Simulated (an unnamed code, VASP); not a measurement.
## Two plane-wave programs on Be

```
CELL_PARAMETERS angstrom
2.21684 0.00000 0.00000
-1.10842 1.91984 0.00000
0.00000 0.00000 7.06316
ATOMIC_POSITIONS crystal
Be 0.00000 0.00000 0.00000
Be 0.00000 0.00000 0.50000
Be 0.33333 0.66667 0.25000
Be 0.66667 0.33333 0.75000
```

Alike in both runs: task single point; functional PBEsol; k mesh 18 × 18 × 5; occupations fermi-dirac, width 0.1 eV; no spin polarisation.

```csv
,VASP,unnamed code
version,VASP 6.6.1,unnamed code
potentials or method,"VASP PAW PBE potentials, release 64 (Be)","plane waves (420 eV) with PAW, scalar-relativistic"
plane-wave cutoff (eV),520,420
valence electrons in the cell,8,8
```

VASP gave:

| Item | Value |
| --- | --- |
| pressure (GPa) | 5.8 |
| traceless stress, the component that is largest in VASP (GPa) | 1.16 |

Estimate the unnamed code's values.

pressure (GPa): 5.4; traceless stress, the component that is largest in VASP (GPa): 1.11.

VASP's potentials were made for PBE, not for PBEsol, and the unnamed code warns of the same on its side.

Time and hardware:

|  | VASP | unnamed code |
| --- | --- | --- |
| wall time | not given | 1.3 s |
| run on | 1 core | 2 threads |
| processor | Intel Xeon Platinum 8488C (Sapphire Rapids) | Intel Xeon Platinum 8259CL (Skylake/Cascade Lake) |
| launch command | `mpirun -np 1 vasp_std > vasp.out` | not recorded |

Each run was timed once on a host shared with other jobs, which can slow it. A run may also have computed things that aren't shown. The unnamed code was a development build.
